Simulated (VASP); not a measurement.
# Re3Te (Pm-3m) in VASP: a series of runs

The runs below take Re3Te through single point, with PBE.

All numbers are computed with VASP 6.6.1; they aren't measurements. Logs are shortened: lines on timing, memory, paths and dates and some standing lists are left out, and cuts for length are marked.

## (1) The cell of the first run

It takes space group Pm-3m (No. 221, cubic). Conventional cell: a = 4.035 Å, b = 4.035 Å, c = 4.035 Å, α = 90.00°, β = 90.00°, γ = 90.00°. Re (site symmetry 4/mmm) has 8 Re at 2.85 Å and 4 Te at 2.85 Å within 3.8 Å. Te (site symmetry m-3m) has 12 Re at 2.85 Å within 3.8 Å.

## (2) Single point, PBE

INCAR

```
ALGO = Normal
EDIFF = 1E-6
ENCUT = 520
GGA = PE
ISIF = 2
ISMEAR = 0
LASPH = True
LCHARG = False
LREAL = False
LWAVE = False
NBANDS = 22
NELM = 80
PREC = Accurate
SIGMA = 0.1
```

KPOINTS

```
k-points
0
Gamma
  4 4 4
```

POSCAR

```
Re3Te
1.0
    4.0346088158      0.0000000000      0.0000000000
    0.0000000000      4.0346088158      0.0000000000
    0.0000000000      0.0000000000      4.0346088158
Re Te
3 1
Direct
    0.5000000000      0.5000000000      0.0000000000
    0.5000000000      0.0000000000      0.5000000000
    0.0000000000      0.5000000000      0.5000000000
    0.0000000000      0.0000000000      0.0000000000
```

Potentials or basis: VASP PAW PBE potentials, release 64 (Re, Te).

On the command line:

```console
cat potpaw_PBE.64/Re/POTCAR potpaw_PBE.64/Te/POTCAR > POTCAR
mpirun -np 1 vasp_std > vasp.out
```

OUTCAR:

```text
EDIFF = 1E-6
   ENCUT = 520
   GGA = PE
   ISIF = 2
   ISMEAR = 0
   LASPH = True
   LREAL = False
   NELM = 80
   PREC = Accurate

 ion  position               nearest neighbor table
   1  0.500  0.500  0.000-   2 2.85   3 2.85   4 2.85   2 2.85   3 2.85   2 2.85   4 2.85   2 2.85
                             3 2.85   4 2.85   3 2.85   4 2.85
   2  0.500  0.000  0.500-   1 2.85   3 2.85   4 2.85   1 2.85   4 2.85   1 2.85   3 2.85   1 2.85
                             3 2.85   4 2.85   4 2.85   3 2.85
   3  0.000  0.500  0.500-   1 2.85   2 2.85   4 2.85   1 2.85   4 2.85   2 2.85   4 2.85   4 2.85
                             1 2.85   2 2.85   1 2.85   2 2.85
   4  0.000  0.000  0.000-   1 2.85   2 2.85   3 2.85   2 2.85   3 2.85   1 2.85   3 2.85   3 2.85
                             1 2.85   2 2.85   2 2.85   1 2.85

  LATTYP: Found a simple cubic cell.
 ALAT       =     4.0346088158

  Lattice vectors:

 A1 = (   4.0346088158,   0.0000000000,   0.0000000000)
 A2 = (   0.0000000000,   4.0346088158,   0.0000000000)
 A3 = (   0.0000000000,   0.0000000000,   4.0346088158)

Analysis of symmetry for initial positions (statically):
=====================================================================
 Subroutine PRICEL returns:
 Original cell was already a primitive cell.

 Routine SETGRP: Setting up the symmetry group for a
 simple cubic supercell.

 Subroutine GETGRP returns: Found 48 space group operations
 (whereof 48 operations were pure point group operations)
 out of a pool of 48 trial point group operations.

The static configuration has the point symmetry O_h .

Analysis of symmetry for dynamics (positions and initial velocities):
=====================================================================
 Subroutine PRICEL returns:
 Original cell was already a primitive cell.

 Routine SETGRP: Setting up the symmetry group for a
 simple cubic supercell.

 Subroutine GETGRP returns: Found 48 space group operations
 (whereof 48 operations were pure point group operations)
 out of a pool of 48 trial point group operations.

The dynamic configuration has the point symmetry O_h .

 Subroutine INISYM returns: Found 48 space group operations
 (whereof 48 operations are pure point group operations),
 and found     1 'primitive' translations

----------------------------------------------------------------------------------------

                                     Primitive cell

  volume of cell :      65.6756

  direct lattice vectors                    reciprocal lattice vectors
     4.034608816  0.000000000  0.000000000     0.247855504  0.000000000  0.000000000
     0.000000000  4.034608816  0.000000000     0.000000000  0.247855504  0.000000000
     0.000000000  0.000000000  4.034608816     0.000000000  0.000000000  0.247855504

  length of vectors
     4.034608816  4.034608816  4.034608816     0.247855504  0.247855504  0.247855504

  position of ions in fractional coordinates (direct lattice)
     0.500000000  0.500000000  0.000000000
     0.500000000  0.000000000  0.500000000
     0.000000000  0.500000000  0.500000000
     0.000000000  0.000000000  0.000000000

  ion indices of the primitive-cell ions
   primitive index   ion index
                 1           1
                 2           2
                 3           3
                 4           4

----------------------------------------------------------------------------------------

 KPOINTS: k-points

Automatic generation of k-mesh.
 Grid dimensions read from file:
 generate k-points for:    4    4    4

 Generating k-lattice:

  Cartesian coordinates                     Fractional coordinates (reciprocal lattice)
     0.061963876  0.000000000  0.000000000     0.250000000  0.000000000  0.000000000
     0.000000000  0.061963876  0.000000000     0.000000000  0.250000000  0.000000000
     0.000000000  0.000000000  0.061963876     0.000000000  0.000000000  0.250000000

  Length of vectors
     0.061963876  0.061963876  0.061963876

  Shift w.r.t. Gamma in fractional coordinates (k-lattice)
     0.000000000  0.000000000  0.000000000

 Subroutine IBZKPT returns following result:
 ===========================================

 Found     10 irreducible k-points:

 Following reciprocal coordinates:
            Coordinates               Weight
  0.000000  0.000000  0.000000      1.000000
  0.250000  0.000000  0.000000      6.000000
  0.500000  0.000000  0.000000      3.000000
  0.250000  0.250000  0.000000     12.000000
  0.500000  0.250000  0.000000     12.000000
  0.500000  0.500000  0.000000      3.000000
  0.250000  0.250000  0.250000      8.000000
  0.500000  0.250000  0.250000     12.000000
  0.500000  0.500000  0.250000      6.000000
  0.500000  0.500000  0.500000      1.000000
   k-points           NKPTS =     10   k-points in BZ     NKDIM =     10   number of bands    NBANDS=     22
   number of dos      NEDOS =    301   number of ions     NIONS =      4
   total plane-waves  NPLWV =  27000
   dimension x,y,z NGX =    30 NGY =   30 NGZ =   30
   dimension x,y,z NGXF=    60 NGYF=   60 NGZF=   60
   ions per type =               3   1
   NGX,Y,Z   is equivalent  to a cutoff of  12.36, 12.36, 12.36 a.u.
   NGXF,Y,Z  is equivalent  to a cutoff of  24.72, 24.72, 24.72 a.u.
 SYSTEM =  unknown system
   PREC   = accura    normal or accurate (medium, high low for compatibility)
   ISTART =      0    job   : 0-new  1-cont  2-samecut
   ICHARG =      2    charge: 1-file 2-atom 10-const
   ISPIN  =      1    spin polarized calculation?
   LNONCOLLINEAR =      F non collinear calculations
   LSORBIT =      F    spin-orbit coupling
   LASPH  =      T    aspherical Exc in radial PAW
   ENCUT  =  520.0 eV  38.22 Ry    6.18 a.u.   7.50  7.50  7.50*2*pi/ulx,y,z
   NELM   =     80;   NELMIN=  2; NELMDL= -5     # of ELM steps
   EDIFF  = 0.1E-05   stopping-criterion for ELM
   LREAL  =      F    real-space projection
   EDIFFG = 0.1E-04   stopping-criterion for IOM
   NSW    =      0    number of steps for IOM
   IBRION =     -1    ionic relax: 0-MD 1-quasi-New 2-CG
   NFREE  =      0    steps in history (QN), initial steepest desc. (CG)
   ISIF   =      2    stress and relaxation
   ISYM   =      2    0-nonsym 1-usesym 2-fastsym
   POTIM  = 0.5000    time-step for ionic-motion
   TEBEG  =    0.0;   TEEND  =   0.0 temperature during run
   PSTRESS=    0.0 pullay stress
   NELECT =      27.0000    total number of electrons
   NUPDOWN=      -1.0000    fix difference up-down
   EMIN   =  10.00;   EMAX   =-10.00  energy-range for DOS
   EFERMI =   0.00;   METHOD = LEGACY
   ISMEAR =     0;   SIGMA  =   0.10  broadening in eV -4-tet -1-fermi 0-gaus
   EFERMI_NEDOS =   21; number of points for ismear=-14 and -15
   IALGO  =     38    algorithm
   IMIX   =      4    mixing-type and parameters
     AMIX     =   0.40;   BMIX     =  1.00
     AMIX_MAG =   1.60;   BMIX_MAG =  1.00
  volume/ion in A,a.u.               =      16.42       110.80
  Fermi-wavevector in a.u.,A,eV,Ry     =   1.217292  2.300348 20.161100  1.481799
  Thomas-Fermi vector in A             =   2.352617
   LORBIT       =      0    0 simple, 1 ext, 2 COOP (PROOUT), +10 PAW based schemes
   GGA     = PE    functional components
   LHFCALC =     F    Hartree Fock is set to
   AEXX    =    0.0000 exact exchange contribution
   IVDW    =     0    specifies the selected vdW correction
   LEPSILON=     F    determine dielectric tensor
   LRPA    =     F    only Hartree local field effects (RPA)
 non-spin polarized calculation
 Gauss-broadening in eV      SIGMA  =   0.10
  energy-cutoff  :      520.00
  volume of cell :       65.68
 maximum number of plane-waves:      1800
   NGX = 15   NGY = 15   NGZ = 15

 number of electron      26.9999997 magnetization

 Free energy of the ion-electron system (eV)
  ---------------------------------------------------
  ext. energy  EPLUGINS =         0.00000000
  ---------------------------------------------------
  free energy    TOTEN  =       -35.95766906 eV

  energy without entropy =      -35.92937487  energy(sigma->0) =      -35.94352197

 E-fermi :   9.7694     XC(G=0): -12.9968

 val. band max:        9.7655295274   @ k =   0.5000   0.2500   0.0000
 cond. band min:       9.8409938361   @ k =   0.5000   0.2500   0.2500
 fundamental gap:      0.0754643087
 Fermi energy:         9.7693950436

 k-point     1 :       0.0000    0.0000    0.0000
  band No.  band energies     occupation
      1      -5.1993      2.00000
      2       2.8786      2.00000
      3       4.4587      2.00000
      4       4.4587      2.00000
      5       5.1246      2.00000
      6       5.1246      2.00000
[... 14 lines left out ...]
     21      16.3497      0.00000
     22      16.3497      0.00000

 k-point     2 :       0.2500    0.0000    0.0000
  band No.  band energies     occupation
      1      -4.7086      2.00000
      2       2.1039      2.00000
      3       3.7956      2.00000
      4       4.2968      2.00000
      5       4.2968      2.00000
      6       5.2110      2.00000
[... 14 lines left out ...]
     21      14.7795      0.00000
     22      16.9494      0.00000

 k-point     3 :       0.5000    0.0000    0.0000
  band No.  band energies     occupation
      1      -4.0330      2.00000
      2       0.5467      2.00000
      3       3.8235      2.00000
      4       3.8235      2.00000
      5       4.7121      2.00000
      6       5.7878      2.00000
[... 14 lines left out ...]
     21      15.4252      0.00000
     22      15.4252      0.00000

 k-point     4 :       0.2500    0.2500    0.0000
  band No.  band energies     occupation
      1      -4.3123      2.00000
      2       2.0943      2.00000
      3       2.8063      2.00000
      4       3.8310      2.00000
      5       4.5003      2.00000
      6       5.4485      2.00000
[... 14 lines left out ...]
     21      14.2459      0.00000
     22      15.8187      0.00000

 k-point     5 :       0.5000    0.2500    0.0000
  band No.  band energies     occupation
      1      -3.8064      2.00000
      2       1.1262      2.00000
      3       2.7603      2.00000
      4       3.4958      2.00000
      5       5.2490      2.00000
      6       6.1115      2.00000
[... 14 lines left out ...]
     21      13.5035      0.00000
     22      16.9974      0.00000

 k-point     6 :       0.5000    0.5000    0.0000
  band No.  band energies     occupation
      1      -3.5425      2.00000
      2       1.8969      2.00000
      3       1.8969      2.00000
      4       3.2108      2.00000
      5       5.7420      2.00000
      6       6.3203      2.00000
[... 14 lines left out ...]
     21      14.9772      0.00000
     22      16.9333      0.00000

 k-point     7 :       0.2500    0.2500    0.2500
  band No.  band energies     occupation
      1      -4.0500      2.00000
      2       1.7501      2.00000
      3       3.2925      2.00000
      4       3.2925      2.00000
      5       4.9058      2.00000
      6       5.8499      2.00000
[... 14 lines left out ...]
     21      16.1758      0.00000
     22      16.1795      0.00000

 k-point     8 :       0.5000    0.2500    0.2500
  band No.  band energies     occupation
      1      -3.7559      2.00000
      2       1.6825      2.00000
      3       2.4233      2.00000
      4       3.9145      2.00000
      5       5.3179      2.00000
      6       5.6742      2.00000
[... 14 lines left out ...]
     21      15.6900      0.00000
     22      15.8910      0.00000

 k-point     9 :       0.5000    0.5000    0.2500
  band No.  band energies     occupation
      1      -3.7115      2.00000
      2       2.5262      2.00000
      3       2.5262      2.00000
      4       3.6510      2.00000
      5       4.5820      2.00000
      6       5.6333      2.00000
[... 14 lines left out ...]
     21      16.0842      0.00000
     22      16.0842      0.00000

 k-point    10 :       0.5000    0.5000    0.5000
  band No.  band energies     occupation
      1      -3.8677      2.00000
      2       4.0269      2.00000
      3       4.0269      2.00000
      4       4.0269      2.00000
      5       4.1229      2.00000
      6       4.1229      2.00000
[... 14 lines left out ...]
     21      16.2902      0.00000
     22      16.2902      0.00000

------------------------ aborting loop because EDIFF is reached ----------------------------------------

  FORCE on cell =-STRESS in cart. coord.  units (eV):
  Direction    XX          YY          ZZ          XY          YZ          ZX
  --------------------------------------------------------------------------------------
  -------------------------------------------------------------------------------------
  Total        0.0321056      0.0321056      0.0321056      0.0000000     -0.0000000     -0.0000000
  in kB        0.7832259      0.7832259      0.7832259      0.0000000     -0.0000000     -0.0000000
  external PRESSURE =       0.7832259 kB  Pullay stress =       0.0000000 kB

 VOLUME and BASIS-vectors are now :
 -----------------------------------------------------------------------------
  energy-cutoff  :      520.00
  volume of cell :       65.68
      direct lattice vectors                 reciprocal lattice vectors
     4.034608816  0.000000000  0.000000000     0.247855504  0.000000000  0.000000000
     0.000000000  4.034608816  0.000000000     0.000000000  0.247855504  0.000000000
     0.000000000  0.000000000  4.034608816     0.000000000  0.000000000  0.247855504

 POSITION                                       TOTAL-FORCE (eV/Angst)
 -----------------------------------------------------------------------------------
      2.01730      2.01730      0.00000         0.000000      0.000000      0.000000
      2.01730      0.00000      2.01730         0.000000      0.000000      0.000000
      0.00000      2.01730      2.01730         0.000000      0.000000      0.000000
      0.00000      0.00000      0.00000         0.000000      0.000000      0.000000
 -----------------------------------------------------------------------------------
    total drift:                                0.000000      0.000000     -0.000000

  FREE ENERGIE OF THE ION-ELECTRON SYSTEM (eV)
  ---------------------------------------------------
  free  energy   TOTEN  =       -35.9576690647 eV

  energy  without entropy=      -35.9293748687  energy(sigma->0) =      -35.94352197
```

Wall time 15 s (1 thread of Intel Xeon 6975P-C (Granite Rapids), shared host); peak memory 0.17 GiB.

Results:

| Item | Value |
| --- | --- |
| Free energy | -35.9577 eV |
| Pressure | 0.1 GPa |
| Band gap on the k mesh | zero (an odd number of electrons rules out a gap without spin polarisation) |

Levels at points of the mesh, in eV from the Fermi level:
| k point | band 12 | band 13 | band 14 | band 15 | band 16 | band 17 |
| --- | --- | --- | --- | --- | --- | --- |
| (0.00, 0.00, 0.00) | -0.63 | -0.63 | 0.20 | 1.64 | 1.64 | 2.95 |
| (0.50, 0.00, 0.00) | -0.63 | -0.49 | -0.49 | -0.33 | -0.25 | 1.87 |
| (0.50, 0.50, 0.00) | -0.70 | -0.70 | -0.68 | -0.29 | 0.39 | 0.72 |
| (0.50, 0.50, 0.50) | -0.76 | -0.76 | -0.19 | 0.14 | 0.14 | 0.30 |

Caveat: the k points lie up to 0.39 Å⁻¹ apart, too coarse for converged energies and pressures of a metal; spin-orbit coupling is left out, which moves the levels of the heavy elements.

## (3) Single point, PBE

This run uses another cell than the first one, of 18.93 Å³/atom.

INCAR

```
SYSTEM = Re3Te
ALGO = Normal
EDIFF = 1E-7
ENCUT = 520
GGA = PE
ISIF = 2
ISMEAR = 0
LASPH = .True.
LCHARG = .False.
LREAL = .False.
LWAVE = .False.
NBANDS = 22
NELM = 60
PREC = Accurate
SIGMA = 0.1
```

KPOINTS

```
k-points
0
Gamma
  4 4 4
  0 0 0
```

POSCAR

```
Re3Te
1.0
    4.2309538700      0.0000000000      0.0000000000
    0.0000000000      4.2309538700      0.0000000000
    0.0000000000      0.0000000000      4.2309538700
Re Te
3 1
Direct
    0.5000000000      0.5000000000      0.0000000000
    0.5000000000      0.0000000000      0.5000000000
    0.0000000000      0.5000000000      0.5000000000
    0.0000000000      0.0000000000      0.0000000000
```

Potentials or basis: VASP PAW PBE potentials, release 64 (Re, Te).

On the command line:

```console
cat potpaw_PBE.64/Re/POTCAR potpaw_PBE.64/Te/POTCAR > POTCAR
mpirun -np 1 vasp_std > vasp.out
```

Run time: 12 s. Hardware: 1 thread of Intel Xeon 6975P-C (Granite Rapids), shared host; peak memory 0.18 GiB.

Results (log left out):

```
Free energy            : -35.0514 eV
Pressure               : -25.2 GPa
Band gap on the k mesh : zero (an odd number of electrons rules out a gap without spin polarisation)
```

Levels at points of the mesh, in eV from the Fermi level:
```csv
k point,band 12,band 13,band 14,band 15,band 16,band 17
"(0.00, 0.00, 0.00)",-0.49,-0.49,-0.49,1.29,1.29,2.32
"(0.50, 0.00, 0.00)",-0.83,-0.40,-0.40,-0.39,-0.25,1.48
"(0.50, 0.50, 0.00)",-0.54,-0.54,-0.52,-0.23,0.34,0.59
"(0.50, 0.50, 0.50)",-0.59,-0.59,-0.21,-0.21,0.14,0.14
```

Caveat: the k points lie up to 0.37 Å⁻¹ apart, too coarse for converged energies and pressures of a metal; spin-orbit coupling is left out, which moves the levels of the heavy elements.

The gap in the log of VASP goes by the Fermi energy; the results here count the filled bands.